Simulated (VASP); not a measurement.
**NbN: single point with PBE**

The system is NbN.

```xyz
2
Lattice="0.0000 2.1910 2.1910 2.1910 0.0000 2.1910 2.1910 2.1910 0.0000" Properties=species:S:1:pos:R:3 pbc="T T T"
Nb    2.1910    2.1910    2.1910
N     0.0000    0.0000    0.0000
```

```yaml
Program: VASP 6.6.1
Task: single point
Functional: PBE
Potentials_or_basis: VASP PAW PBE potentials, release 64 (Nb_sv, N)
Cutoff: 600 eV
k_mesh: 7 × 7 × 7
Occupations: fermi-dirac, width 0.02 eV
Spin: collinear spin
Starting_moments: "[0.91, 0.0] μB"
Fixed_moment: 0.91 μB
Dipole_correction: no
Further_INCAR_settings: ALGO = Normal; EDIFF = 1e-06; NBANDS = 20
```

```yaml
Pressure: 13.2 GPa
Net_moment: 0.91 μB per cell
Site_moments: Nb +0.62; N +0.08 μB
Valence_electrons_inside_the_program's_atomic_spheres: Nb 10.69; N 3.75
```

It took 18 s on 1 thread of Intel(R) Xeon(R) Platinum 8488C (Sapphire Rapids), with other jobs on the host, peak memory 0.18 GiB.

Caveat: the cell stands under pressure; the total moment is fixed, so each spin has its own Fermi level and the state may be an excited one.
